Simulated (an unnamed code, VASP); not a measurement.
BN in VASP and in the unnamed code

```xyz
4
Lattice="2.5440 0.0000 0.0000 -1.2720 2.2031 0.0000 0.0000 0.0000 4.2078" Properties=species:S:1:pos:R:3 pbc="T T T"
B     0.0000    1.4688    0.0009
B     1.2720    0.7344    2.1048
N     0.0000    1.4688    1.5771
N     1.2720    0.7344    3.6810
```

Alike in both runs: task single point; functional r2SCAN; k mesh 12 × 12 × 6; no spin polarisation.

```csv
,VASP,unnamed code
version,VASP 6.6.1,unnamed code
potentials or method,"VASP PAW PBE potentials, release 64 (B_h, N_h)","plane waves, PAW"
plane-wave cutoff (eV),1460,500
occupations,"gaussian, width 0.01 eV",fixed
valence electrons in the cell,16,16
```

VASP gave:

```
gap on the k mesh at the Fermi level (eV) : 5.74
pressure (GPa)                            : -0.5
```

Q: Estimate the unnamed code's values.

A: gap on the k mesh at the Fermi level (eV): 5.75; pressure (GPa): 0.0.

VASP's potentials were made for PBE, not for r2SCAN.

Run times:

|  | VASP | unnamed code |
| --- | --- | --- |
| wall time | not given | 2 s |
| run on | 1 core | 4 threads |
| processor | Intel Xeon Platinum 8559C (Emerald Rapids) | AMD EPYC 7R43 (Zen 3) |
| launch command | `mpirun -np 1 vasp_std > vasp.out` | `dft run input.yaml --threads 4 --pin off --max-ram 7372MiB --backend cpu --events-out ev --progress --plain --runs-dir out` |

Each run was timed once on a host shared with other jobs, which can slow it. A time includes anything else that the run computed. The unnamed code was a development build. These times show the scale of the cost.
